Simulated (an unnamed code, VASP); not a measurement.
# Two plane-wave programs on ZrS2

The input INCAR:

```
PREC     = Accurate       # precision mode
ENCUT    = 450            # plane-wave cutoff, eV
EDIFF    = 1E-7           # SCF threshold, eV
ISMEAR   = 0              # smearing method
SIGMA    = 0.01           # smearing width, eV
LREAL    = F              # projectors in reciprocal space
LASPH    = T              # aspherical terms in the spheres
NELM     = 120            # most SCF steps
ALGO     = Normal         # electronic algorithm
ISIF     = 2              # what is computed and relaxed
LWAVE    = F              # write WAVECAR
LCHARG   = F              # write CHGCAR
GGA      = PS             # functional
IVDW     = 12             # dispersion correction
IBRION   = 2              # ionic algorithm
NSW      = 60             # ionic steps
EDIFFG   = -0.01          # ionic threshold
GGA_COMPAT= F            
NELMIN   = 4
```

KPOINTS

```
Automatic mesh
0
Gamma
  12 12 6
```

Contents of POSCAR:

```
ZrS2
1.0
    3.6913825498      0.0000000000      0.0000000000
   -1.8456912749      3.1968310632      0.0000000000
    0.0000000000      0.0000000000      6.0410770100
Zr S
1 2
Direct
    0.0000000000      0.0000000000      0.0000000000
    0.6666666700      0.3333333300      0.7620900300
    0.3333333300      0.6666666700      0.2379099700
```

Input for the unnamed code:

```yaml
crystal:
  lattice:
    - [3.6913825498, 0.0, 0.0]
    - [-1.8456912749, 3.1968310632, 0.0]
    - [0.0, 0.0, 6.04107701]
  atoms:
    - { symbol: Zr, position: [0.0, 0.0, 0.0] }
    - { symbol: S, position: [0.66666667, 0.33333333, 0.76209003] }
    - { symbol: S, position: [0.33333333, 0.66666667, 0.23790997] }
basis:
  ecutwfc: 420
kpoints:
  mp_grid: { grid: [12, 12, 6] }
hamiltonian:
  xc: pbesol
  dispersion: d3bj
scf:
  occupations: { method: gaussian, width: 0.01 }
output:
  forces: true
  stress: true
  eigenvalues: true
relax:
  adjacent_minimum: "off"
  f_tol: 0.01
  max_steps: 40
```

Alike in both runs: task relaxation of the atoms; functional PBEsol; dispersion D3(BJ); k mesh 12 × 12 × 6; occupations gaussian, width 0.01 eV; no spin polarisation.

|  | VASP | unnamed code |
| --- | --- | --- |
| version | VASP 6.6.1 | unnamed code |
| potentials or method | VASP PAW PBE potentials, release 64 (Zr_sv, S) | scalar-relativistic, plane waves, PAW |
| plane-wave cutoff (eV) | 450 | 420 |
| valence electrons in the cell | 24 | 24 |

|  | VASP | unnamed code | unnamed code less VASP |
| --- | --- | --- | --- |
| gap on the k mesh at the Fermi level, each at its own relaxed structure (eV) | 0.99 | 1.00 | +0.001 |

VASP's potentials were made for PBE, not for PBEsol. The unnamed code's warnings: stress scf threshold loose.

Time and hardware:

- unnamed code: 12 s of wall time on 1 thread of an Intel Xeon Platinum 8488C (Sapphire Rapids), started by `dft run input.yaml --threads 1 --pin off --max-ram 2560MiB --backend cpu --events-out ev --progress --plain --runs-dir out`.

Each run was timed once on a shared host, so it is rough. The unnamed code's time covers its whole relaxation, of 3 steps. The unnamed code was a development build. These times show the scale of the cost.
